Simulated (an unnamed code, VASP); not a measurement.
## Two plane-wave programs on GeSbTe3

```
Ge Sb Te
1.0
     5.29495    0.00000    0.00000
    -2.64748    4.58556    0.00000
     0.00000    0.00000    6.45529
Ge Sb Te
1 1 3
Direct
  0.66667 0.33333 0.00000
  0.33333 0.66667 0.50000
  0.00000 0.00000 0.77584
  0.00000 0.00000 0.22416
  0.66667 0.33333 0.50000
```

Change from the starting cell: species swapped into the GaNi3As type (P-6m2, No. 187).

Alike in both runs: functional PBE; k mesh 6 × 6 × 4; occupations gaussian, width 0.1 eV; no spin polarisation.

The unnamed code relaxed the structure, and its values are those at the end. VASP's run is a single point on that final structure, the one shown.

|  | VASP | unnamed code |
| --- | --- | --- |
| version | VASP 6.6.1 | unnamed code |
| potentials or method | VASP PAW PBE potentials, release 64 (Ge_d, Sb, Te) | scalar-relativistic, plane waves, PAW |
| plane-wave cutoff (eV) | 520 | 420 |
| valence electrons in the cell | 37 | 77 |

|  | VASP | unnamed code | unnamed code less VASP |
| --- | --- | --- | --- |
| gap on the k mesh at the Fermi level (eV) | none | none | - |
| pressure (GPa) | -0.2 | -0.1 | +0.05 |

A gap of «none» marks a metal or a gap that the smearing closes. The functional is the same, so the differences come from potentials, cutoffs and numerics. VASP's potentials hold 37 valence electrons a cell and the unnamed code's 77, so a difference there can come from the potentials and not from the codes.

Neither program's run includes spin-orbit coupling.

Time and hardware:

|  | unnamed code | VASP |
| --- | --- | --- |
| wall time | 56 s | not given |
| run on | 1 thread | 1 core |
| processor | Intel Xeon at 2.7 GHz | Intel Xeon 8259CL |
| launch command | `dft run input.yaml --threads 1 --pin off --max-ram 2560MiB --backend cpu --events-out ev --progress --plain --runs-dir out` | `mpirun -np 1 vasp_std > vasp.out` |

Each run was timed once on a host shared with other jobs, which can slow it. The unnamed code's time covers its whole relaxation, of 4 steps. The unnamed code was a development build. These times show the scale of the cost.
